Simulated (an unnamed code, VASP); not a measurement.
Two plane-wave programs on TiC

```
CELL_PARAMETERS angstrom
0.00000 2.16400 2.16400
2.16400 0.00000 2.16400
2.16400 2.16400 0.00000
ATOMIC_POSITIONS crystal
Ti 0.97112 0.97112 0.02888
C 0.50000 0.50000 0.50000
```

Change from the starting cell: all Ti atoms moved +0.125 Å, as atom 1 towards its neighbour atom 2 (C) at 2.164 Å.

Alike in both runs: task single point; functional PBEsol; k mesh 18 × 18 × 18; occupations gaussian, width 0.15 eV; no spin polarisation.

|  | VASP | unnamed code |
| --- | --- | --- |
| version | VASP 6.6.1 | unnamed code |
| potentials or method | VASP PAW PBE potentials, release 64 (Ti_sv, C) | scalar-relativistic, plane waves, PAW |
| plane-wave cutoff (eV) | 520 | 420 |
| valence electrons in the cell | 16 | 16 |

The unnamed code gave:

* gap on the k mesh at the Fermi level (eV): none
* pressure (GPa): -4.3
* traceless stress, the component that is largest in VASP (GPa): 2.94
* rms of the force components (eV/Å): 0.658

Problem. Which values does VASP return?

Solution. gap on the k mesh at the Fermi level (eV): none; pressure (GPa): -4.0; traceless stress, the component that is largest in VASP (GPa): 2.97; rms of the force components (eV/Å): 0.660.

VASP's potentials were made for PBE, not for PBEsol. Atom by atom the forces differ by 0.002 eV/Å (rms over components). A gap of «none» marks a metal or a gap that the smearing closes. With one functional, cell and mesh, what is left measures potentials, basis and numerics.

Cost of the runs:

- unnamed code: 23 s of wall time on 1 thread of an Intel Xeon at 2.5 GHz (Skylake/Cascade Lake), started by `dft run input.yaml --threads 1 --pin off --max-ram 2560MiB --backend cpu --events-out ev --progress --plain --runs-dir out`.

Each time is that of a single run on a host shared with other jobs, which can slow it. A run may also have computed things that aren't shown. The unnamed code was a development build. These times show the scale of the cost.
